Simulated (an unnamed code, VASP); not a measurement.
## Two plane-wave programs on In2O3

INCAR

```
ALGO     = Normal         # electronic algorithm
EDIFF    = 1E-6           # SCF threshold, eV
ENCUT    = 520            # plane-wave cutoff, eV
GGA      = PE             # functional
ISIF     = 2              # what is computed and relaxed
ISMEAR   = 0              # smearing method
LASPH    = T              # aspherical terms in the spheres
LCHARG   = T              # write CHGCAR
LELF     = T              # ELF
LREAL    = F              # projectors in reciprocal space
LVHAR    = T            
LWAVE    = F              # write WAVECAR
NBANDS   = 30             # bands
NELM     = 80             # most SCF steps
PREC     = Accurate       # precision mode
SIGMA    = 0.01           # smearing width, eV
```

KPOINTS

```
k-points
0
Gamma
  9 9 4
```

File POSCAR:

```
In2O3
1.0
    3.4682628369      0.0000000000      0.0000000000
   -1.7341314184      3.0036037237      0.0000000000
    0.0000000000      0.0000000000      6.4273125313
In O
2 3
Direct
    0.3333333333      0.6666666667      0.2315476735
    0.6666666667      0.3333333333      0.7684523265
    0.0000000000      0.0000000000      0.0000000000
    0.3333333333      0.6666666667      0.6577844869
    0.6666666667      0.3333333333      0.3422155131
```

Input for the unnamed code:

```yaml
crystal:
  lattice:
    - [3.4682628369, 0.0, 0.0]
    - [-1.7341314184, 3.0036037237, 0.0]
    - [0.0, 0.0, 6.4273125313]
  atoms:
    - { symbol: In, position: [0.3333333333, 0.6666666667, 0.2315476735] }
    - { symbol: In, position: [0.6666666667, 0.3333333333, 0.7684523265] }
    - { symbol: O, position: [0.0, 0.0, 0.0] }
    - { symbol: O, position: [0.3333333333, 0.6666666667, 0.6577844869] }
    - { symbol: O, position: [0.6666666667, 0.3333333333, 0.3422155131] }
kpoints:
  mp_grid: { grid: [9, 9, 4] }
hamiltonian:
  xc: pbe
scf:
  occupations: { method: fixed }
  n_extra_bands: 5
output:
  forces: true
  stress: true
  eigenvalues: true
```

Alike in both runs: task single point; functional PBE; k mesh 9 × 9 × 4; no spin polarisation.

|  | VASP | unnamed code |
| --- | --- | --- |
| version | VASP 6.6.1 | unnamed code |
| potentials or method | VASP PAW PBE potentials, release 64 (In_d, O) | plane waves, PAW |
| plane-wave cutoff (eV) | 520 | 420 |
| occupations | gaussian, width 0.01 eV | fixed |
| valence electrons in the cell | 44 | 44 |

|  | VASP | unnamed code | unnamed code less VASP |
| --- | --- | --- | --- |
| gap on the k mesh at the Fermi level (eV) | 0.40 | 0.41 | +0.014 |
| pressure (GPa) | -3.8 | -4.2 | -0.39 |
| traceless stress, the component that is largest in VASP (GPa) | 1.06 | 1.36 | +0.302 |
| rms of the force components (eV/Å) | 0.058 | 0.065 | +0.0067 |

Atom by atom the forces differ by 0.007 eV/Å (rms over components).

Cost of the runs:

- unnamed code: 2.6 s of wall time on 2 threads of an Arm Neoverse V1, started by `dft run input.yaml --threads 2 --pin off --max-ram 3686MiB --backend cpu --events-out ev --progress --plain --runs-dir out`.

Each time is that of a single run on a host shared with other jobs, which can slow it. A time includes anything else that the run computed. The unnamed code was a development build. These times show the scale of the cost.
